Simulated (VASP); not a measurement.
# Sb in VASP: single point with PBE

Aim: the single point of Sb with PBE.

Program: VASP 6.6.1. These are calculated values, not measurements. Logs are shortened: lines on timing, memory, paths and dates and some standing lists are left out, and cuts for length are marked.

## 1. The cell of the first run

The cell holds a slab with vacuum, 6 atoms: a = 3.388 Å, b = 4.792 Å, c = 24.471 Å, α = 90.00°, β = 90.00°, γ = 90.00°.

## 2. Single point, PBE

INCAR

```
PREC = Accurate
ENCUT = 520
EDIFF = 1E-7
ISMEAR = -1
SIGMA = 0.08
LREAL = False
LASPH = True
NELM = 100
ALGO = Normal
ISIF = 2
LWAVE = False
LCHARG = False
GGA = PE
NBANDS = 24
```

KPOINTS

```
regular mesh
0
Gamma
  10 7 1
```

POSCAR

```
Sb
1.0
    3.3884663838      0.0000000000      0.0000000000
    0.0000000000      4.7920151155      0.0000000000
    0.0000000000      0.0000000000     24.4712000000
Sb
6
Direct
    0.2500000000      0.2500000000      0.3311959273
    0.7500000000      0.7500000000      0.3861305795
    0.2500000000      0.2500000000      0.4482815740
    0.7500000000      0.7500000000      0.5517184231
    0.2500000000      0.2500000000      0.6138694254
    0.7500000000      0.7500000000      0.6688040707
```

Potentials or basis: VASP PAW PBE potentials, release 64 (Sb).

Run with:

```sh
$ cat potpaw_PBE.64/Sb/POTCAR > POTCAR
$ mpirun -np 1 vasp_std > vasp.out
```

OUTCAR:

```text
PREC = Accurate
   ENCUT = 520
   EDIFF = 1E-7
   ISMEAR = -1
   LREAL = False
   LASPH = True
   NELM = 100
   ISIF = 2
   GGA = PE

 ion  position               nearest neighbor table
   1  0.250  0.250  0.331-   3 2.87   2 3.23   2 3.23   2 3.23   2 3.23
   2  0.750  0.750  0.386-   1 3.23   1 3.23   1 3.23   1 3.23   3 3.31   3 3.31   3 3.31   3 3.31

   3  0.250  0.250  0.448-   1 2.87   2 3.31   2 3.31   2 3.31   2 3.31
   4  0.750  0.750  0.552-   6 2.87   5 3.31   5 3.31   5 3.31   5 3.31
   5  0.250  0.250  0.614-   6 3.23   6 3.23   6 3.23   6 3.23   4 3.31   4 3.31   4 3.31   4 3.31

   6  0.750  0.750  0.669-   4 2.87   5 3.23   5 3.23   5 3.23   5 3.23

  LATTYP: Found a simple orthorhombic cell.
 ALAT       =     3.3884663838
 B/A-ratio  =     1.4142135623
 C/A-ratio  =     7.2219102178

  Lattice vectors:

 A1 = (   3.3884663838,   0.0000000000,   0.0000000000)
 A2 = (   0.0000000000,   4.7920151155,   0.0000000000)
 A3 = (   0.0000000000,   0.0000000000,  24.4712000000)

Analysis of symmetry for initial positions (statically):
=====================================================================
 Subroutine PRICEL returns:
 Original cell was already a primitive cell.

 Routine SETGRP: Setting up the symmetry group for a
 simple orthorhombic supercell.

 Subroutine GETGRP returns: Found  8 space group operations
 (whereof  2 operations were pure point group operations)
 out of a pool of  8 trial point group operations.

The static configuration has the point symmetry S_2 .
 The point group associated with its full space group is D_2h.

Analysis of symmetry for dynamics (positions and initial velocities):
=====================================================================
 Subroutine PRICEL returns:
 Original cell was already a primitive cell.

 Routine SETGRP: Setting up the symmetry group for a
 simple orthorhombic supercell.

 Subroutine GETGRP returns: Found  8 space group operations
 (whereof  2 operations were pure point group operations)
 out of a pool of  8 trial point group operations.

The dynamic configuration has the point symmetry S_2 .
 The point group associated with its full space group is D_2h.

 Subroutine INISYM returns: Found  8 space group operations
 (whereof  2 operations are pure point group operations),
 and found     1 'primitive' translations

----------------------------------------------------------------------------------------

                                     Primitive cell

  volume of cell :     397.3531

  direct lattice vectors                    reciprocal lattice vectors
     3.388466384  0.000000000  0.000000000     0.295118761  0.000000000  0.000000000
     0.000000000  4.792015115  0.000000000     0.000000000  0.208680477  0.000000000
     0.000000000  0.000000000 24.471200000     0.000000000  0.000000000  0.040864363

  length of vectors
     3.388466384  4.792015115 24.471200000     0.295118761  0.208680477  0.040864363

  position of ions in fractional coordinates (direct lattice)
     0.250000000  0.250000000  0.331195927
     0.750000000  0.750000000  0.386130579
     0.250000000  0.250000000  0.448281574
     0.750000000  0.750000000  0.551718423
     0.250000000  0.250000000  0.613869425
     0.750000000  0.750000000  0.668804071

  ion indices of the primitive-cell ions
   primitive index   ion index
                 1           1
                 2           2
                 3           3
                 4           4
                 5           5
                 6           6

----------------------------------------------------------------------------------------

 KPOINTS: regular mesh

Automatic generation of k-mesh.
 Grid dimensions read from file:
 generate k-points for:   10    7    1

 Generating k-lattice:

  Cartesian coordinates                     Fractional coordinates (reciprocal lattice)
     0.029511876  0.000000000  0.000000000     0.100000000  0.000000000  0.000000000
     0.000000000  0.029811497  0.000000000     0.000000000  0.142857143  0.000000000
     0.000000000  0.000000000  0.040864363     0.000000000  0.000000000  1.000000000

  Length of vectors
     0.029511876  0.029811497  0.040864363

  Shift w.r.t. Gamma in fractional coordinates (k-lattice)
     0.000000000  0.000000000  0.000000000

 Subroutine IBZKPT returns following result:
 ===========================================

 Found     24 irreducible k-points:

 Following reciprocal coordinates:
            Coordinates               Weight
  0.000000  0.000000  0.000000      1.000000
  0.100000  0.000000  0.000000      2.000000
  0.200000  0.000000  0.000000      2.000000
  0.300000  0.000000  0.000000      2.000000
  0.400000  0.000000  0.000000      2.000000
  0.500000  0.000000  0.000000      1.000000
[... 16 lines left out ...]
  0.400000  0.428571  0.000000      4.000000
  0.500000  0.428571  0.000000      2.000000
   k-points           NKPTS =     24   k-points in BZ     NKDIM =     24   number of bands    NBANDS=     24
   number of dos      NEDOS =    301   number of ions     NIONS =      6
   total plane-waves  NPLWV = 193536
   dimension x,y,z NGX =    28 NGY =   36 NGZ =  192
   dimension x,y,z NGXF=    56 NGYF=   72 NGZF=  384
   ions per type =               6
   NGX,Y,Z   is equivalent  to a cutoff of  13.74, 12.49, 13.04 a.u.
   NGXF,Y,Z  is equivalent  to a cutoff of  27.47, 24.98, 26.09 a.u.
 SYSTEM =  unknown system
   PREC   = accura    normal or accurate (medium, high low for compatibility)
   ISTART =      0    job   : 0-new  1-cont  2-samecut
   ICHARG =      2    charge: 1-file 2-atom 10-const
   ISPIN  =      1    spin polarized calculation?
   LNONCOLLINEAR =      F non collinear calculations
   LSORBIT =      F    spin-orbit coupling
   LASPH  =      T    aspherical Exc in radial PAW
   ENCUT  =  520.0 eV  38.22 Ry    6.18 a.u.   6.30  8.91 45.50*2*pi/ulx,y,z
   NELM   =    100;   NELMIN=  2; NELMDL= -5     # of ELM steps
   EDIFF  = 0.1E-06   stopping-criterion for ELM
   LREAL  =      F    real-space projection
   EDIFFG = 0.1E-05   stopping-criterion for IOM
   NSW    =      0    number of steps for IOM
   IBRION =     -1    ionic relax: 0-MD 1-quasi-New 2-CG
   NFREE  =      0    steps in history (QN), initial steepest desc. (CG)
   ISIF   =      2    stress and relaxation
   ISYM   =      2    0-nonsym 1-usesym 2-fastsym
   POTIM  = 0.5000    time-step for ionic-motion
   TEBEG  =    0.0;   TEEND  =   0.0 temperature during run
   PSTRESS=    0.0 pullay stress
   NELECT =      30.0000    total number of electrons
   NUPDOWN=      -1.0000    fix difference up-down
   EMIN   =  10.00;   EMAX   =-10.00  energy-range for DOS
   EFERMI =   0.00;   METHOD = LEGACY
   ISMEAR =    -1;   SIGMA  =   0.08  broadening in eV -4-tet -1-fermi 0-gaus
   EFERMI_NEDOS =   21; number of points for ismear=-14 and -15
   IALGO  =     38    algorithm
   IMIX   =      4    mixing-type and parameters
     AMIX     =   0.40;   BMIX     =  1.00
     AMIX_MAG =   1.60;   BMIX_MAG =  1.00
  volume/ion in A,a.u.               =      66.23       446.91
  Fermi-wavevector in a.u.,A,eV,Ry     =   0.691921  1.307541  6.513849  0.478754
  Thomas-Fermi vector in A             =   1.773708
   LORBIT       =      0    0 simple, 1 ext, 2 COOP (PROOUT), +10 PAW based schemes
   GGA     = PE    functional components
   LHFCALC =     F    Hartree Fock is set to
   AEXX    =    0.0000 exact exchange contribution
   IVDW    =     0    specifies the selected vdW correction
   LEPSILON=     F    determine dielectric tensor
   LRPA    =     F    only Hartree local field effects (RPA)
 non-spin polarized calculation
  energy-cutoff  :      520.00
  volume of cell :      397.35
 maximum number of plane-waves:     10741
 NGX is ok and might be reduce to    28

 number of electron      29.9999999 magnetization

 Free energy of the ion-electron system (eV)
  ---------------------------------------------------
  ext. energy  EPLUGINS =         0.00000000
  ---------------------------------------------------
  free energy    TOTEN  =       -22.86585520 eV

  energy without entropy =      -22.80684984  energy(sigma->0) =      -22.83635252

 E-fermi :   1.2045     XC(G=0):  -4.8327

 val. band max:        1.1203231580   @ k =   0.5000   0.1429   0.0000
 cond. band min:       1.2278812307   @ k =   0.2000   0.0000   0.0000
 fundamental gap:      0.1075580726
 Fermi energy:         1.2045186269

 k-point     1 :       0.0000    0.0000    0.0000
  band No.  band energies     occupation
      1     -11.5212      2.00000
      2     -11.3310      2.00000
      3      -8.5382      2.00000
      4      -7.6910      2.00000
      5      -6.3776      2.00000
      6      -6.3191      2.00000
[... 16 lines left out ...]
     23       5.1541      0.00000
     24       5.3915      0.00000

 k-point     2 :       0.1000    0.0000    0.0000
  band No.  band energies     occupation
      1     -11.3926      2.00000
      2     -11.2026      2.00000
      3      -8.4166      2.00000
      4      -7.5766      2.00000
      5      -6.3250      2.00000
      6      -6.2801      2.00000
[... 16 lines left out ...]
     23       5.1504      0.00000
     24       5.2445      0.00000

 k-point     3 :       0.2000    0.0000    0.0000
  band No.  band energies     occupation
      1     -11.0097      2.00000
      2     -10.8201      2.00000
      3      -8.0577      2.00000
      4      -7.2441      2.00000
      5      -6.2412      2.00000
      6      -6.2376      2.00000
[... 16 lines left out ...]
     23       4.0170      0.00000
     24       4.2370      0.00000
[... 514 lines left out ...]
 k-point    23 :       0.4000    0.4286    0.0000
  band No.  band energies     occupation
      1      -8.7250      2.00000
      2      -8.6309      2.00000
      3      -7.5983      2.00000
      4      -7.5163      2.00000
      5      -6.3470      2.00000
      6      -6.2118      2.00000
[... 16 lines left out ...]
     23       4.2653      0.00000
     24       4.2933      0.00000

 k-point    24 :       0.5000    0.4286    0.0000
  band No.  band energies     occupation
      1      -8.3160      2.00000
      2      -8.3160      2.00000
      3      -7.2891      2.00000
      4      -7.2891      2.00000
      5      -6.0008      2.00000
      6      -6.0008      2.00000
[... 16 lines left out ...]
     23       4.1445      0.00000
     24       4.1445      0.00000

------------------------ aborting loop because EDIFF is reached ----------------------------------------

  FORCE on cell =-STRESS in cart. coord.  units (eV):
  Direction    XX          YY          ZZ          XY          YZ          ZX
  --------------------------------------------------------------------------------------
  -------------------------------------------------------------------------------------
  Total        2.3047098      0.9590743      0.0592388      0.0000000      0.0000000      0.0000000
  in kB        9.2928773      3.8671073      0.2388581      0.0000000      0.0000000      0.0000000
  external PRESSURE =       4.4662809 kB  Pullay stress =       0.0000000 kB

 VOLUME and BASIS-vectors are now :
 -----------------------------------------------------------------------------
  energy-cutoff  :      520.00
  volume of cell :      397.35
      direct lattice vectors                 reciprocal lattice vectors
     3.388466384  0.000000000  0.000000000     0.295118761  0.000000000  0.000000000
     0.000000000  4.792015115  0.000000000     0.000000000  0.208680477  0.000000000
     0.000000000  0.000000000 24.471200000     0.000000000  0.000000000  0.040864363

 POSITION                                       TOTAL-FORCE (eV/Angst)
 -----------------------------------------------------------------------------------
      0.84712      1.19800      8.10476         0.000000      0.000000     -0.015608
      2.54135      3.59401      9.44908         0.000000      0.000000      0.004807
      0.84712      1.19800     10.96999         0.000000     -0.000000      0.013012
      2.54135      3.59401     13.50121         0.000000      0.000000     -0.013012
      0.84712      1.19800     15.02212         0.000000      0.000000     -0.004807
      2.54135      3.59401     16.36644         0.000000      0.000000      0.015608
 -----------------------------------------------------------------------------------
    total drift:                               -0.000000     -0.000000     -0.000007

  FREE ENERGIE OF THE ION-ELECTRON SYSTEM (eV)
  ---------------------------------------------------
  free  energy   TOTEN  =       -22.8658552033 eV

  energy  without entropy=      -22.8068498373  energy(sigma->0) =      -22.83635252
```

It took 5.6 min on 1 thread of Intel Xeon 8481C, shared host; peak memory 0.55 GiB.

What came out:

```yaml
Free_energy: -22.8659 eV
Largest_force: 0.016 eV/Å
Band_gap_on_the_k_mesh: zero (bands 15 and 16 overlap by 3.02 eV)
```

Forces in eV/Å, atoms in the order of the input:
```
Sb   0.000  0.000 -0.016
Sb   0.000  0.000  0.005
Sb   0.000  0.000  0.013
Sb   0.000  0.000 -0.013
Sb   0.000  0.000 -0.005
Sb   0.000  0.000  0.016
```

Caveat: there is no dipole correction, which matters where the two faces differ; spin-orbit coupling is left out, which moves the levels of the heavy elements.

The gap in the log of VASP goes by the Fermi energy; the results here count the filled bands.